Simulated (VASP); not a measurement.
Write the native input for VASP 6.6.1 that does the following.

```
Task                   : single point
Functional             : PBEsol
Potentials or basis    : VASP PAW PBE potentials, release 64 (Eu, Mn_pv)
Cutoff                 : 520 eV
k mesh                 : 8 × 8 × 8
Occupations            : gaussian, width 0.05 eV
Spin                   : collinear spin, ferrimagnetic start
Starting moments       : [7.09, -3.67, -3.67, -3.67] μB
Dipole correction      : no
Further INCAR settings : ALGO = Normal; EDIFF = 1e-06; NBANDS = 40
```

The structure of EuMn3 lies in POSCAR:

```
EuMn3
1.0
    4.0772642195      0.0000000000      0.0000000000
    0.0000000000      4.0772642195      0.0000000000
    0.0000000000      0.0000000000      4.0772642195
Eu Mn
1 3
Direct
    0.0000000000      0.0000000000      0.0000000000
    0.0000000000      0.5000000000      0.5000000000
    0.5000000000      0.5000000000      0.0000000000
    0.5000000000      0.0000000000      0.5000000000
```

One way to write it, as run:

INCAR

```
SYSTEM = EuMn3
ALGO = Normal ; EDIFF = 1E-6
ENCUT = 520 ; GGA = PS
ISIF = 2 ; ISMEAR = 0
ISPIN = 2 ; LASPH = .True.
LCHARG = .False. ; LMAXMIX = 6
LORBIT = 11 ; LREAL = .False.
LWAVE = .False. ; MAGMOM = 7.09 -3.67 -3.67 -3.67
NBANDS = 40 ; NELM = 150
PREC = Accurate ; SIGMA = 0.05
```

KPOINTS

```
k-points
0
Gamma
  8 8 8
  0 0 0
```

Potentials or basis: VASP PAW PBE potentials, release 64 (Eu, Mn_pv).

Launch:

```console
$ cat potpaw_PBE.64/Eu/POTCAR potpaw_PBE.64/Mn_pv/POTCAR > POTCAR
$ mpirun -np 1 vasp_std > vasp.out
```

It gave:

```
Pressure                                              : -2.8 GPa
Net moment                                            : -3.55 μB per cell
Site moments                                          : Eu +6.42; Mn -3.31 μB
Valence electrons inside the program's atomic spheres : Eu 14.90; Mn 11.57
```

Caveat: the PAW data sets were made with another functional, which shifts forces and pressure a little.

It took 9.7 min on 1 thread of Intel Xeon 8481C, on a shared host, peak memory 0.31 GiB.
